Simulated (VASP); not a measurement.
Wanted: the native input for a VASP 6.6.1 run.

```
Task                   : single point
Functional             : BLYP
Potentials or basis    : VASP PAW PBE potentials, release 64 (Be)
Cutoff                 : 520 eV
k mesh                 : 16 × 16 × 9
Occupations            : fermi-dirac, width 0.1 eV
Spin                   : no spin polarisation
Dipole correction      : no
Further INCAR settings : ALGO = Normal; EDIFF = 1e-06; NBANDS = 9
```

The structure of Be lies in POSCAR:

```
Be
1.0
    2.2720860237      0.0000000000      0.0000000000
   -1.1360430119      1.9676842161      0.0000000000
    0.0000000000      0.0000000000      3.5476339309
Be
2
Direct
    0.3333333333      0.6666666667      0.2500000000
    0.6666666667      0.3333333333      0.7500000000
```

These files were run (other wordings do the same):

INCAR

```
SYSTEM = Be
AGGAC = 1.0
AGGAX = 1.0
ALDAC = 0.0
ALDAX = 1.0
ALGO = Normal
EDIFF = 1E-6
ENCUT = 520
GGA = B5
ISIF = 2
ISMEAR = -1
LASPH = .TRUE.
LCHARG = .FALSE.
LREAL = .FALSE.
LWAVE = .FALSE.
NBANDS = 9
NELM = 100
PREC = Accurate
SIGMA = 0.1
```

KPOINTS

```
k-points
0
G
  16 16 9
  0 0 0
```

Potentials or basis: VASP PAW PBE potentials, release 64 (Be).

The run is started by

```console
$ cat potpaw_PBE.64/Be/POTCAR > POTCAR
$ mpirun -np 1 vasp_std > vasp.out
```

It gave:

```json
{"Pressure": "0.1 GPa", "Band gap on the k mesh": "zero (bands 2 and 3 overlap by 1.63 eV)"}
```

Caveat: the PAW data sets were made with another functional, which shifts forces and pressure a little.

Wall time 20 s on 1 thread of Intel Xeon 8481C, with other jobs on the host, peak memory 0.13 GiB.
